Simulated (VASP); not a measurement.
Set up this calculation in VASP 6.6.1, as the native input.

```
Task                   : single point
Functional             : PBE
Potentials or basis    : VASP PAW PBE potentials, release 64 (Cd, I)
Cutoff                 : 500 eV
k mesh                 : 5 × 5 × 3
Occupations            : fermi-dirac, width 0.01 eV
Spin                   : no spin polarisation
Dipole correction      : no
Further INCAR settings : ALGO = Normal; EDIFF = 1e-06; NBANDS = 20
```

The structure of CdI2 lies in POSCAR:

```
CdI2
1.0
    4.2580997714      0.0000000000      0.0000000000
   -2.1290498857      3.6876227608      0.0000000000
    0.0000000000      0.0000000000      6.8817875428
Cd I
1 2
Direct
    0.0000000000      0.0000000000      0.0000000000
    0.3333333333      0.6666666667      0.2492000000
    0.6666666667      0.3333333333      0.7508000000
```

One way to write it, as run:

INCAR

```
PREC = Accurate
ENCUT = 500
EDIFF = 1E-6
ISMEAR = -1
SIGMA = 0.01
LREAL = False
LASPH = True
NELM = 120
ALGO = Normal
ISIF = 2
LWAVE = False
LCHARG = False
GGA = PE
NBANDS = 20
GGA_COMPAT = False
```

KPOINTS

```
regular mesh
0
Gamma
  5 5 3
```

Potentials or basis: VASP PAW PBE potentials, release 64 (Cd, I).

Command:

```bash
$ cat potpaw_PBE.64/Cd/POTCAR potpaw_PBE.64/I/POTCAR > POTCAR
$ mpirun -np 1 vasp_std > vasp.out
```

Results of the run:

| Item | Value |
| --- | --- |
| Pressure | 1.6 GPa |
| Largest force | 0.084 eV/Å |
| Band gap on the k mesh | 2.42 eV (least direct gap 2.57 eV) |

Caveat: spin-orbit coupling is left out, which moves the levels of the heavy elements; this functional lacks dispersion, which binds layers or chains, so the pressure and a relaxed spacing across them are unreliable.

It took 17 s on 1 thread of AMD EPYC 7R13 Processor (Zen 3), on a shared host, peak memory 0.19 GiB.
